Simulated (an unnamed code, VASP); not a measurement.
**HfO3: VASP beside the unnamed code**

```
Hf O
1.0
     4.02571    0.00000    0.02570
     0.00000    3.21026    0.00000
    -0.90059    0.00000    7.37601
Hf O
2 6
Direct
  0.28288 0.75000 0.65571
  0.71712 0.25000 0.34429
  0.86795 0.75000 0.18506
  0.13205 0.25000 0.81494
  0.24063 0.25000 0.45538
  0.75937 0.75000 0.54462
  0.50130 0.25000 0.81545
  0.49870 0.75000 0.18455
```

Alike in both runs: functional PBEsol; k mesh 6 × 8 × 4; occupations gaussian, width 0.02 eV; no spin polarisation.

The unnamed code relaxed the structure, and its values are those at the end. VASP's run is a single point on that final structure, the one shown.

|  | VASP | unnamed code |
| --- | --- | --- |
| version | VASP 6.6.1 | unnamed code |
| potentials or method | VASP PAW PBE potentials, release 64 (Hf_pv, O) | scalar-relativistic, plane waves, PAW |
| plane-wave cutoff (eV) | 520 | 420 |
| valence electrons in the cell | 56 | 88 |

```csv
,VASP,unnamed code,unnamed code less VASP
gap on the k mesh at the Fermi level (eV),3.39,3.42,+0.028
least direct gap on the mesh (eV),3.67,3.69,+0.018
pressure (GPa),-1.9,0.0,+1.93
rms of the force components (eV/Å),0.096,0.001,-0.0954
```

VASP's potentials were made for PBE, not for PBEsol. With one functional, cell and mesh, what is left measures potentials, basis and numerics. VASP's potentials hold 56 valence electrons a cell and the unnamed code's 88, so a difference there can come from the potentials and not from the codes.

Spin-orbit coupling is off throughout.

Cost of the runs:

|  | VASP | unnamed code |
| --- | --- | --- |
| wall time | not given | 65 s |
| run on | 1 core | 2 threads |
| processor | Intel Xeon Platinum 8259CL (Skylake/Cascade Lake) | AMD EPYC 7R43 (Zen 3) |
| launch command | `mpirun -np 1 vasp_std > vasp.out` | `dft run input.yaml --threads 2 --pin off --max-ram 5120MiB --backend cpu --events-out ev --progress --plain --runs-dir out` |

Each time is that of a single run on a host shared with other jobs, which can slow it. The unnamed code's time covers its whole relaxation, of 5 steps. The unnamed code was a development build.
